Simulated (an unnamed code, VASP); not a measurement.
## WF3: VASP beside the unnamed code

File INCAR:

```
PREC = Accurate ; ENCUT = 600
EDIFF = 1E-6 ; ISMEAR = 0
SIGMA = 0.1 ; LREAL = F
LASPH = T ; NELM = 150
ALGO = Normal ; ISIF = 3
LWAVE = F ; LCHARG = F
ISPIN = 2 ; MAGMOM = 2.05 0 0 0
LORBIT = 11 ; LMAXMIX = 4
GGA = PE ; IBRION = 2
NSW = 90 ; EDIFFG = -0.04
```

Contents of KPOINTS:

```
Automatic mesh
0
Gamma
  6 6 6
```

File POSCAR:

```
WF3
1.0
    3.4469670491      0.0000000000      0.0000000000
    0.0000000000      3.4469670491      0.0000000000
    0.0000000000      0.0000000000      3.4469670491
W F
1 3
Direct
    0.5000000000      0.5000000000      0.5000000000
    0.5000000000      0.0000000000      0.0000000000
    0.0000000000      0.5000000000      0.0000000000
    0.0000000000      0.0000000000      0.5000000000
```

Input for the unnamed code:

```yaml
crystal:
  lattice:
    - [3.4469670491, 0.0, 0.0]
    - [0.0, 3.4469670491, 0.0]
    - [0.0, 0.0, 3.4469670491]
  atoms:
    - { symbol: W, position: [0.5, 0.5, 0.5], spin: 2.05 }
    - { symbol: F, position: [0.5, 0.0, 0.0] }
    - { symbol: F, position: [0.0, 0.5, 0.0] }
    - { symbol: F, position: [0.0, 0.0, 0.5] }
basis:
  ecutwfc: 420
kpoints:
  mp_grid: { grid: [6, 6, 6] }
hamiltonian:
  xc: pbe
scf:
  occupations: { method: gaussian, width: 0.1 }
  lower_state_search: "off"
output:
  forces: true
  stress: true
  eigenvalues: true
  populations: true
magnetization:
  spin_polarized: true
relax:
  adjacent_minimum: "off"
  f_tol: 0.04
  max_steps: 70
  cell: { stress_tol: 0.4 }
```

Alike in both runs: task relaxation of cell and atoms; functional PBE; k mesh 6 × 6 × 6; occupations gaussian, width 0.1 eV; collinear spin.

```csv
,VASP,unnamed code
version,VASP 6.6.1,unnamed code
potentials or method,"VASP PAW PBE potentials, release 64 (W_sv, F)","scalar-relativistic, plane waves, PAW"
plane-wave cutoff (eV),600,420
valence electrons in the cell,35,35
```

|  | VASP | unnamed code | unnamed code less VASP |
| --- | --- | --- | --- |
| gap on the k mesh at the Fermi level, each at its own relaxed structure (eV) | none | none | - |
| net moment per atom (μB) | 0.72 | 0.72 | 0.000 |
| size of the moment on the site where the two differ most (μB) | 2.42 | 1.96 | -0.466 |
| relaxed volume (Å³/atom) | 10.24 | 10.24 | 0.000 |
| relaxed length of the cell vector where the two differ most in proportion (Å) | 3.447 | 3.447 | 0.0000 |

Site moments also hang on the region over which each program counts them. A gap of «none» marks a metal or a gap that the smearing closes.

Neither program's run includes spin-orbit coupling. Noted on VASP's run: the relaxation stopped at its first step, so nothing moved; too few bands were computed for a metal, which touches its energy and stress.

Run times:

- unnamed code: 19 s of wall time on 1 thread of an Intel Xeon at 2.5 GHz (Skylake/Cascade Lake), started by `dft run input.yaml --threads 1 --pin off --max-ram 2560MiB --backend cpu --events-out ev --progress --plain --runs-dir out`.

Each time is that of a single run on a host shared with other jobs, which can slow it. The unnamed code's time covers its whole relaxation, of 2 steps. The unnamed code was a development build.
